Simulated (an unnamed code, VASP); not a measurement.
Mo: VASP beside the unnamed code

```xyz
1
Lattice="-1.5566 1.5566 1.5566 1.5566 -1.5566 1.5566 1.5566 1.5566 -1.5566" Properties=species:S:1:pos:R:3 pbc="T T T"
Mo    0.0000    0.0000    0.0000
```

Alike in both runs: task single point; functional LDA; k mesh 14 × 14 × 14; occupations methfessel-paxton of order 1, width 1 eV; no spin polarisation.

|  | VASP | unnamed code |
| --- | --- | --- |
| version | VASP 6.6.1 | unnamed code |
| potentials or method | VASP PAW LDA potentials, release 64 (Mo_sv), cutoff 520 eV | plane waves (420 eV) with PAW, scalar-relativistic |
| valence electrons in the cell | 14 | 14 |

The unnamed code gave:

```
pressure (GPa) : -1.2
```

Q: What did VASP give for the same quantities?

A: Pressure (GPa): 0.0.

LDA's correlation is that of Perdew and Zunger in VASP and of Perdew and Wang (1992) in the unnamed code.

Cost of the runs:

|  | VASP | unnamed code |
| --- | --- | --- |
| wall time | not given | 0.74 s |
| run on | 1 core | 2 threads |
| processor | Intel Xeon Platinum 8259CL (Skylake/Cascade Lake) | Arm Neoverse V1 |
| launch command | `mpirun -np 1 vasp_std > vasp.out` | `dft run input.yaml --threads 2 --pin off --max-ram 5120MiB --backend cpu --events-out ev --progress --plain --runs-dir out` |

Each run was timed once on a host shared with other jobs, which can slow it. A run may also have computed things that aren't shown. The unnamed code was a development build.
